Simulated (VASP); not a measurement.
The system is FeGe.

```
CELL_PARAMETERS angstrom
4.68900 0.00000 0.00000
0.00000 4.68900 0.00000
0.00000 0.00000 4.68900
ATOMIC_POSITIONS crystal
Ge 0.15800 0.34200 0.65800
Ge 0.34200 0.65800 0.15800
Ge 0.65800 0.15800 0.34200
Ge 0.84200 0.84200 0.84200
Fe 0.86500 0.63500 0.36500
Fe 0.63500 0.36500 0.86500
Fe 0.36500 0.86500 0.63500
Fe 0.13500 0.13500 0.13500
```

Program: VASP 6.6.1. Alike in all runs: task single point; level PBEsol; potentials or basis VASP PAW PBE potentials, release 64 (Ge_d, Fe); spin collinear, ferromagnetic start; cell as given; k mesh 5 × 5 × 5; cutoff (eV) 520; smearing fermi-dirac 0.05 eV.

Problem. Order these runs on this cell by their pressure, lowest first.
A. fixed moment (μB) 12.0
B. fixed moment (μB) 18.0
C. fixed moment (μB) 15.0

Solution. A (15.4 GPa), C (29.1 GPa), B (43.8 GPa).

Caveats: the cell stands under pressure; the PAW data sets were made with another functional, which shifts forces and pressure a little; the total moment is fixed, so each spin has its own Fermi level and the state may be an excited one.

Cost: 3 timed runs behind this (PBEsol single point; inputs of 8 atoms) took 2.4 to 3.5 min of wall time each, on one MPI rank of AMD EPYC 7R13 (Zen 3). Launch command: `mpirun -np 1 vasp_std > vasp.out`. The hosts were shared with other jobs, which can slow a run.
